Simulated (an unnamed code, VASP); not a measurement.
## TiO2 in VASP and in the unnamed code

```xyz
12
Lattice="4.5912 0.0000 0.0000 0.0000 5.5588 0.0000 0.0000 0.0000 4.9769" Properties=species:S:1:pos:R:3 pbc="T T T"
Ti    2.2956    3.7234    3.7327
Ti    0.0000    4.6148    1.2442
Ti    2.2956    1.8354    1.2442
Ti    0.0000    0.9440    3.7327
O     3.3388    3.4326    0.4036
O     1.0432    4.9056    4.5733
O     3.5481    4.9056    2.8921
O     1.2524    3.4326    2.0848
O     3.3388    2.1262    2.8921
O     1.0432    0.6532    2.0848
O     3.5481    0.6532    0.4036
O     1.2524    2.1262    4.5733
```

Alike in both runs: functional PBE; k mesh 6 × 4 × 6; occupations gaussian, width 0.02 eV; no spin polarisation; Hubbard terms Ti d U = 4.0 eV.

The unnamed code relaxed the structure, and its values are those at the end. VASP's run is a single point on that final structure, the one shown.

|  | VASP | unnamed code |
| --- | --- | --- |
| version | VASP 6.6.1 | unnamed code |
| potentials or method | VASP PAW PBE potentials, release 64 (Ti_sv, O) | scalar-relativistic, plane waves, PAW |
| plane-wave cutoff (eV) | 520 | 420 |
| valence electrons in the cell | 96 | 96 |

```tsv
	VASP	unnamed code	unnamed code less VASP
gap on the k mesh at the Fermi level (eV)	2.93	2.90	-0.036
least direct gap on the mesh (eV)	3.01	2.97	-0.034
pressure (GPa)	4.3	0.0	-4.32
rms of the force components (eV/Å)	0.106	0.001	-0.1049
```

The programs project onto different local orbitals, so the same U acts differently, and such runs can settle in different states.

Cost of the runs:

- unnamed code: 127 s of wall time on 2 threads of an Arm Neoverse V2, started by `dft run input.yaml --threads 2 --pin off --max-ram 5120MiB --backend cpu --events-out ev --progress --plain --runs-dir out`.

Each time is that of a single run on a shared host, so it is rough. The unnamed code's time covers its whole relaxation, of 9 steps. The unnamed code was a development build. These times show the scale of the cost.
